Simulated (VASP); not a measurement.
Here is a VASP 6.6.1 calculation.

File INCAR:

```
SYSTEM = Al18H
PREC = Accurate ; ENCUT = 520
EDIFF = 1E-7 ; ISMEAR = 0
SIGMA = 0.1 ; LREAL = Auto
LASPH = .TRUE. ; NELM = 100
ALGO = Normal ; ISIF = 2
LWAVE = .FALSE. ; LCHARG = .FALSE.
LDIPOL = .TRUE. ; IDIPOL = 3
DIPOL = 0.5 0.5 0.325 ; GGA = PE
IBRION = 2 ; NSW = 36
EDIFFG = -0.025 ; KPAR = 2
```

KPOINTS

```
regular mesh
0
G
  5 3 1
  0 0 0
```

File POSCAR:

```
Al18H
1.0
    5.7070863110      0.0000000000      0.0000000000
   -1.4267715777      9.7014842373      0.0000000000
    0.0000000000      0.0000000000     20.2903703481
Al H
18 1
Selective dynamics
Direct
    0.2662216041      0.0648864163      0.1971378507  F F F
    0.7662216041      0.0648864163      0.1971378507  F F F
    0.3354806058      0.3419224231      0.2462112388  F F F
    0.8354806058      0.3419224231      0.2462112388  F F F
    0.1493324061      0.5973296244      0.2560259164  F F F
    0.6493324061      0.5973296244      0.2560259164  F F F
    0.4631842064      0.8527368258      0.2658405941  F F F
    0.9631842064      0.8527368258      0.2658405941  F F F
    0.0319772070      0.1277109165      0.3154271774  F F F
    0.5319772070      0.1277109165      0.3154271774  F F F
    0.0997917582      0.4042231291      0.3707799915  F F F
    0.5997917582      0.4042231291      0.3707799915  F F F
    0.4144000518      0.6596656508      0.3785021759  F F F
    0.9144000518      0.6596656508      0.3785021759  F F F
    0.2263076905      0.9110819252      0.3874246333  F F F
    0.7263076905      0.9110819252      0.3874246333  F F F
    0.2962427210      0.1814071991      0.4332286793  F F F
    0.7962427210      0.1814071991      0.4332286793  F F F
    0.6712427210      0.9314071991      0.4657946363  F F T
```

Potentials or basis: VASP PAW PBE potentials, release 64 (Al, H).

Run with:

```bash
$ cat potpaw_PBE.64/Al/POTCAR potpaw_PBE.64/H/POTCAR > POTCAR
$ mpirun -np 2 vasp_std > vasp.out
```

Problem. What does it give for the energy gained by relaxing?

Solution. 0.0 meV/atom.

Problem. Estimate the band gap on the k mesh.

Solution. Zero (an odd number of electrons rules out a gap without spin polarisation).

The path:
```tsv
step	energy change (eV)	largest force on free atoms (eV/Å)	pressure (GPa)
1	0.0000	0.0497	-1.12
2	-0.0001	0.0276	-1.13
3	-0.0001	0.0004	-1.13
```

Cost: the PBE relaxation behind this (19 atoms in its input) took 7.5 min on 2 MPI ranks of Intel Xeon 6975P-C (Granite Rapids). The host was shared with other jobs.
